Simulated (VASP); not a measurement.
Cu, 1 atom in the cell. It takes space group Fm-3m (No. 225, cubic). The conventional cell has a = 3.570 Å, b = 3.570 Å, c = 3.570 Å, α = 90.00°, β = 90.00°, γ = 90.00°. Cu (site symmetry m-3m) has 12 Cu at 2.52 Å within 3.3 Å. 

```yaml
Program: VASP 6.6.1
Task: single point
Functional: revPBE
Dispersion: D3(BJ)
Potentials_or_basis: VASP PAW PBE potentials, release 64 (Cu)
Cutoff: 600 eV
k_mesh: 8 × 8 × 8
Occupations: gaussian, width 0.1 eV
Spin: no spin polarisation
Dipole_correction: no
Further_INCAR_settings: ALGO = Normal; EDIFF = 1e-06; NBANDS = 12
```

Potentials or basis: VASP PAW PBE potentials, release 64 (Cu).

Run with:

```sh
$ cat potpaw_PBE.64/Cu/POTCAR > POTCAR
$ mpirun -np 1 vasp_std > vasp.out
```

Hardware: 1 thread of Intel Xeon 8481C, with other jobs on the host.

Problem. Estimate the wall time of this run.

Solution. Run time: 3.8 s on 1 thread of Intel Xeon 8481C, with other jobs on the host, peak memory 0.13 GiB. Counts: scf iterations 12, k points 29.
